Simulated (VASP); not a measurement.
# Ge (Imma) in VASP: single point with PBE

Aim: the single point of Ge with PBE.

Everything below comes from runs of VASP 6.6.1. Logs are shortened: lines on timing, memory, paths and dates and some standing lists are left out, and cuts for length are marked.

## 1. The cell of the first run

It takes space group Imma (No. 74, orthorhombic). The conventional cell has a = 4.028 Å, b = 4.133 Å, c = 5.844 Å, α = 90.00°, β = 90.00°, γ = 90.00°. Within 3.3 Å of Ge (site symmetry mm2) lie 4 Ge at 2.49 to 2.53 Å.

## 2. Single point, PBE

INCAR

```
SYSTEM = Ge
  PREC = Accurate
  ENCUT = 500
  EDIFF = 1E-6
  ISMEAR = 0
  SIGMA = 0.1
  LREAL = .False.
  LASPH = .True.
  NELM = 120
  ALGO = Normal
  ISIF = 2
  LWAVE = .False.
  LCHARG = .False.
  GGA = PE
  NBANDS = 36
  GGA_COMPAT = .False.
```

KPOINTS

```
regular mesh
0
Gamma
  4 4 4
  0 0 0
```

POSCAR

```
Ge
1.0
    4.1325118972      0.0000000000      0.0000000000
    0.0000000000      5.8442543966      0.0000000000
    0.0000000000      0.0000000000      4.0278478910
Ge
4
Direct
    0.0000000000      0.0000000000      0.0000000000
    0.5000000000      0.2500000000      0.0000000000
    0.5000000000      0.5000000000      0.5000042000
    0.0000000000      0.7500000000      0.5000042000
```

Potentials or basis: VASP PAW PBE potentials, release 64 (Ge_d).

On the command line:

```sh
cat potpaw_PBE.64/Ge_d/POTCAR > POTCAR
mpirun -np 1 vasp_std > vasp.out
```

OUTCAR:

```text
SYSTEM = Ge
   PREC = Accurate
   ENCUT = 500
   EDIFF = 1E-6
   ISMEAR = 0
   LREAL = .False.
   LASPH = .True.
   NELM = 120
   ISIF = 2
   GGA = PE

 ion  position               nearest neighbor table
   1  0.000  0.000  0.000-   4 2.49   4 2.49   2 2.53   2 2.53
   2  0.500  0.250  0.000-   3 2.49   3 2.49   1 2.53   1 2.53
   3  0.500  0.500  0.500-   2 2.49   2 2.49   4 2.53   4 2.53
   4  0.000  0.750  0.500-   1 2.49   1 2.49   3 2.53   3 2.53

  LATTYP: Found a simple orthorhombic cell.
 ALAT       =     4.0278478910
 B/A-ratio  =     1.0259850940
 C/A-ratio  =     1.4509620410

  Lattice vectors:

 A1 = (   0.0000000000,   0.0000000000,   4.0278478910)
 A2 = (   4.1325118972,   0.0000000000,   0.0000000000)
 A3 = (   0.0000000000,   5.8442543966,   0.0000000000)

Analysis of symmetry for initial positions (statically):
=====================================================================
 Subroutine PRICEL returns following result:

  LATTYP: Found a base centered monoclinic cell.
 ALAT       =     7.0978072730
 B/A-ratio  =     0.5822237401
 C/A-ratio  =     0.5674777767
 COS(beta)  =    -0.5674777767

  Lattice vectors:

 A1 = (   2.0662559486,   2.9221271983,  -2.0139070285)
 A2 = (  -2.0662559486,   2.9221271983,  -2.0139408625)
 A3 = (   0.0000000000,   0.0000000000,   4.0278478910)

   2 primitive cells build up your supercell.

 Routine SETGRP: Setting up the symmetry group for a
 simple orthorhombic supercell.

 Subroutine GETGRP returns: Found  8 space group operations
 (whereof  4 operations were pure point group operations)
 out of a pool of  8 trial point group operations.

The static configuration has the point symmetry C_2v.
 The point group associated with its full space group is D_2h.

Analysis of symmetry for dynamics (positions and initial velocities):
=====================================================================
 Subroutine PRICEL returns following result:

  LATTYP: Found a base centered monoclinic cell.
 ALAT       =     7.0978072730
 B/A-ratio  =     0.5822237401
 C/A-ratio  =     0.5674777767
 COS(beta)  =    -0.5674777767

  Lattice vectors:

 A1 = (   2.0662559486,   2.9221271983,  -2.0139070285)
 A2 = (  -2.0662559486,   2.9221271983,  -2.0139408625)
 A3 = (   0.0000000000,   0.0000000000,   4.0278478910)

   2 primitive cells build up your supercell.

 Routine SETGRP: Setting up the symmetry group for a
 simple orthorhombic supercell.

 Subroutine GETGRP returns: Found  8 space group operations
 (whereof  4 operations were pure point group operations)
 out of a pool of  8 trial point group operations.

The dynamic configuration has the point symmetry C_2v.
 The point group associated with its full space group is D_2h.

 Subroutine INISYM returns: Found  8 space group operations
 (whereof  4 operations are pure point group operations),
 and found     2 'primitive' translations

----------------------------------------------------------------------------------------

                                     Primitive cell

  volume of cell :      48.6392

  direct lattice vectors                    reciprocal lattice vectors
     2.066255949  2.922127198 -2.013907029     0.241983574  0.171108226  0.000000000
    -2.066255949  2.922127198 -2.013940862    -0.241983574  0.171108226  0.000000000
     0.000000000  0.000000000  4.027847891    -0.000002033  0.171108226  0.248271540

  length of vectors
     4.106587699  4.106604291  4.027847891     0.296368141  0.296368141  0.301524100

  position of ions in fractional coordinates (direct lattice)
     0.000000000  0.000000000  0.000000000
     0.750000000  0.750000000  0.250004200

  ion indices of the primitive-cell ions
   primitive index   ion index
                 1           1
                 2           4

----------------------------------------------------------------------------------------

 KPOINTS: regular mesh

Automatic generation of k-mesh.
 Grid dimensions read from file:
 generate k-points for:    4    4    4

 Generating k-lattice:

  Cartesian coordinates                     Fractional coordinates (reciprocal lattice)
     0.060495894  0.000000000  0.000000000     0.250000000  0.000000000  0.000000000
     0.000000000  0.042777056  0.000000000     0.000000000  0.250000000  0.000000000
     0.000000000  0.000000000  0.062067885     0.000000000  0.000000000  0.250000000

  Length of vectors
     0.060495894  0.042777056  0.062067885

  Shift w.r.t. Gamma in fractional coordinates (k-lattice)
     0.000000000  0.000000000  0.000000000

 Subroutine IBZKPT returns following result:
 ===========================================

 Found     27 irreducible k-points:

 Following reciprocal coordinates:
            Coordinates               Weight
  0.000000  0.000000  0.000000      1.000000
  0.250000  0.000000  0.000000      2.000000
  0.500000  0.000000  0.000000      1.000000
  0.000000  0.250000  0.000000      2.000000
  0.250000  0.250000  0.000000      4.000000
  0.500000  0.250000  0.000000      2.000000
[... 16 lines left out ...]
  0.250000  0.250000  0.500000      4.000000
  0.500000  0.250000  0.500000      2.000000
 [... further k-points ...]
   k-points           NKPTS =     27   k-points in BZ     NKDIM =     27   number of bands    NBANDS=     36
   number of dos      NEDOS =    301   number of ions     NIONS =      4
   total plane-waves  NPLWV =  43200
   dimension x,y,z NGX =    30 NGY =   48 NGZ =   30
   dimension x,y,z NGXF=    60 NGYF=   96 NGZF=   60
   ions per type =               4
   NGX,Y,Z   is equivalent  to a cutoff of  12.07, 13.65, 12.38 a.u.
   NGXF,Y,Z  is equivalent  to a cutoff of  24.14, 27.31, 24.76 a.u.
 SYSTEM =  Ge
   PREC   = accura    normal or accurate (medium, high low for compatibility)
   ISTART =      0    job   : 0-new  1-cont  2-samecut
   ICHARG =      2    charge: 1-file 2-atom 10-const
   ISPIN  =      1    spin polarized calculation?
   LNONCOLLINEAR =      F non collinear calculations
   LSORBIT =      F    spin-orbit coupling
   LASPH  =      T    aspherical Exc in radial PAW
   ENCUT  =  500.0 eV  36.75 Ry    6.06 a.u.   7.53 10.66  7.34*2*pi/ulx,y,z
   NELM   =    120;   NELMIN=  2; NELMDL= -5     # of ELM steps
   EDIFF  = 0.1E-05   stopping-criterion for ELM
   LREAL  =      F    real-space projection
   EDIFFG = 0.1E-04   stopping-criterion for IOM
   NSW    =      0    number of steps for IOM
   IBRION =     -1    ionic relax: 0-MD 1-quasi-New 2-CG
   NFREE  =      0    steps in history (QN), initial steepest desc. (CG)
   ISIF   =      2    stress and relaxation
   ISYM   =      2    0-nonsym 1-usesym 2-fastsym
   POTIM  = 0.5000    time-step for ionic-motion
   TEBEG  =    0.0;   TEEND  =   0.0 temperature during run
   PSTRESS=    0.0 pullay stress
   NELECT =      56.0000    total number of electrons
   NUPDOWN=      -1.0000    fix difference up-down
   EMIN   =  10.00;   EMAX   =-10.00  energy-range for DOS
   EFERMI =   0.00;   METHOD = LEGACY
   ISMEAR =     0;   SIGMA  =   0.10  broadening in eV -4-tet -1-fermi 0-gaus
   EFERMI_NEDOS =   21; number of points for ismear=-14 and -15
   IALGO  =     38    algorithm
   IMIX   =      4    mixing-type and parameters
     AMIX     =   0.40;   BMIX     =  1.00
     AMIX_MAG =   1.60;   BMIX_MAG =  1.00
  volume/ion in A,a.u.               =      24.32       164.12
  Fermi-wavevector in a.u.,A,eV,Ry     =   1.361859  2.573540 25.234173  1.854659
  Thomas-Fermi vector in A             =   2.488399
   LORBIT       =      0    0 simple, 1 ext, 2 COOP (PROOUT), +10 PAW based schemes
   GGA     = PE    functional components
   LHFCALC =     F    Hartree Fock is set to
   AEXX    =    0.0000 exact exchange contribution
   IVDW    =     0    specifies the selected vdW correction
   LEPSILON=     F    determine dielectric tensor
   LRPA    =     F    only Hartree local field effects (RPA)
 non-spin polarized calculation
 Gauss-broadening in eV      SIGMA  =   0.10
  energy-cutoff  :      500.00
  volume of cell :       97.28
 maximum number of plane-waves:      2505
   NGX = 15   NGY = 21   NGZ = 15

 number of electron      55.9999998 magnetization

 Free energy of the ion-electron system (eV)
  ---------------------------------------------------
  ext. energy  EPLUGINS =         0.00000000
  ---------------------------------------------------
  free energy    TOTEN  =       -17.87349456 eV

  energy without entropy =      -17.87025233  energy(sigma->0) =      -17.87187344

 E-fermi :   4.2541     XC(G=0):  -9.5793

 val. band max:        4.2193616445   @ k =   0.0000   0.5000   0.5000
 cond. band min:       4.2619207053   @ k =   0.0000   0.0000   0.0000
 fundamental gap:      0.0425590608
 Fermi energy:         4.2540874957

 k-point     1 :       0.0000    0.0000    0.0000
  band No.  band energies     occupation
      1     -20.4258      2.00000
      2     -20.4123      2.00000
      3     -20.3995      2.00000
      4     -20.3790      2.00000
      5     -20.3790      2.00000
      6     -20.3612      2.00000
[... 28 lines left out ...]
     35      10.5998      0.00000
     36      13.2613      0.00000

 k-point     2 :       0.2500    0.0000    0.0000
  band No.  band energies     occupation
      1     -20.4258      2.00000
      2     -20.4249      2.00000
      3     -20.4111      2.00000
      4     -20.3906      2.00000
      5     -20.3731      2.00000
      6     -20.3470      2.00000
[... 28 lines left out ...]
     35      11.2222      0.00000
     36      11.4149      0.00000

 k-point     3 :       0.5000    0.0000    0.0000
  band No.  band energies     occupation
      1     -20.4227      2.00000
      2     -20.4227      2.00000
      3     -20.4157      2.00000
      4     -20.4157      2.00000
      5     -20.3423      2.00000
      6     -20.3423      2.00000
[... 28 lines left out ...]
     35       9.5198      0.00000
     36       9.5198      0.00000

 k-point     4 :       0.0000    0.2500    0.0000
  band No.  band energies     occupation
      1     -20.4224      2.00000
      2     -20.4081      2.00000
      3     -20.4038      2.00000
      4     -20.3890      2.00000
      5     -20.3848      2.00000
      6     -20.3739      2.00000
[... 28 lines left out ...]
     35      11.4836      0.00000
     36      11.7802      0.00000

 k-point     5 :       0.2500    0.2500    0.0000
  band No.  band energies     occupation
      1     -20.4225      2.00000
      2     -20.4200      2.00000
      3     -20.4115      2.00000
      4     -20.3957      2.00000
      5     -20.3728      2.00000
      6     -20.3533      2.00000
[... 655 lines left out ...]
 k-point    22 :       0.0000    0.2500    0.5000
  band No.  band energies     occupation
      1     -20.4123      2.00000
      2     -20.4123      2.00000
      3     -20.4070      2.00000
      4     -20.4070      2.00000
      5     -20.3637      2.00000
      6     -20.3637      2.00000
[... 28 lines left out ...]
     35      11.2734      0.00000
     36      11.2736      0.00000

 k-point    23 :       0.2500    0.2500    0.5000
  band No.  band energies     occupation
      1     -20.4212      2.00000
      2     -20.4212      2.00000
      3     -20.4091      2.00000
      4     -20.4091      2.00000
      5     -20.3544      2.00000
      6     -20.3543      2.00000
[... 28 lines left out ...]
     35      10.2601      0.00000
     36      10.2601      0.00000

 k-point    24 :       0.5000    0.2500    0.5000
  band No.  band energies     occupation
      1     -20.4184      2.00000
      2     -20.4184      2.00000
      3     -20.4184      2.00000
      4     -20.4184      2.00000
      5     -20.3253      2.00000
      6     -20.3253      2.00000
[... 28 lines left out ...]
     35      11.4421      0.00000
     36      11.4421      0.00000

 [... further k-points ...]

------------------------ aborting loop because EDIFF is reached ----------------------------------------

  FORCE on cell =-STRESS in cart. coord.  units (eV):
  Direction    XX          YY          ZZ          XY          YZ          ZX
  --------------------------------------------------------------------------------------
  -------------------------------------------------------------------------------------
  Total       -0.8304902     -1.3071260      1.0281395      0.0000000      0.0000000      0.0000000
  in kB      -13.6781958    -21.5284006     16.9334850      0.0000000      0.0000000      0.0000000
  external PRESSURE =      -6.0910371 kB  Pullay stress =       0.0000000 kB

 VOLUME and BASIS-vectors are now :
 -----------------------------------------------------------------------------
  energy-cutoff  :      500.00
  volume of cell :       97.28
      direct lattice vectors                 reciprocal lattice vectors
     4.132511897  0.000000000  0.000000000     0.241983574  0.000000000  0.000000000
     0.000000000  5.844254397  0.000000000     0.000000000  0.171108226  0.000000000
     0.000000000  0.000000000  4.027847891     0.000000000  0.000000000  0.248271540

 POSITION                                       TOTAL-FORCE (eV/Angst)
 -----------------------------------------------------------------------------------
      0.00000      0.00000      0.00000         0.000000      0.205709      0.000000
      2.06626      1.46106      0.00000        -0.000000     -0.205709     -0.000000
      2.06626      2.92213      2.01394         0.000000      0.205709     -0.000000
      0.00000      4.38319      2.01394        -0.000000     -0.205709     -0.000000
 -----------------------------------------------------------------------------------
    total drift:                                0.000000      0.012365     -0.017606

  FREE ENERGIE OF THE ION-ELECTRON SYSTEM (eV)
  ---------------------------------------------------
  free  energy   TOTEN  =       -17.8734945592 eV

  energy  without entropy=      -17.8702523304  energy(sigma->0) =      -17.87187344
```

Run time: 96 s. Hardware: 1 thread of Intel Xeon 8481C, shared host; peak memory 0.22 GiB.

What came out:

* Free energy: -17.8735 eV
* Pressure: -0.6 GPa
* Largest force: 0.206 eV/Å
* Band gap on the k mesh: zero (bands 28 and 29 overlap by 0.13 eV)

Forces in eV/Å, atoms in the order of the input:
```
Ge   0.000  0.206  0.000
Ge   0.000 -0.206  0.000
Ge   0.000  0.206  0.000
Ge   0.000 -0.206  0.000
```

Levels at points of the mesh, in eV from the Fermi level:
```csv
k point,band 25,band 26,band 27,band 28,band 29,band 30,band 31,band 32
"(0.00, 0.00, 0.00)",-2.58,-0.54,0.01,0.10,0.13,0.84,1.12,2.39
"(0.50, 0.00, 0.00)",-3.53,-3.53,-1.20,-1.20,2.08,2.08,4.82,4.82
"(0.00, 0.50, 0.00)",-1.84,-1.84,-1.65,-1.65,1.22,1.22,2.62,2.62
"(0.50, 0.50, 0.00)",-1.21,-1.21,-1.12,-1.12,0.14,0.14,3.69,3.69
"(0.00, 0.00, 0.50)",-3.50,-3.50,-1.29,-1.29,1.82,1.82,4.57,4.57
"(0.50, 0.00, 0.50)",-2.78,-2.78,-2.78,-2.78,0.88,0.88,0.88,0.88
"(0.00, 0.50, 0.50)",-1.34,-1.34,-1.21,-1.21,-0.03,-0.03,3.68,3.68
"(0.50, 0.50, 0.50)",-3.50,-3.50,-3.50,-3.50,4.01,4.01,4.01,4.01
```

Caveat: the k points lie up to 0.39 Å⁻¹ apart; semilocal functionals underestimate gaps, and a narrow one can read as zero.

The gap in the log of VASP goes by the Fermi energy; the results here count the filled bands.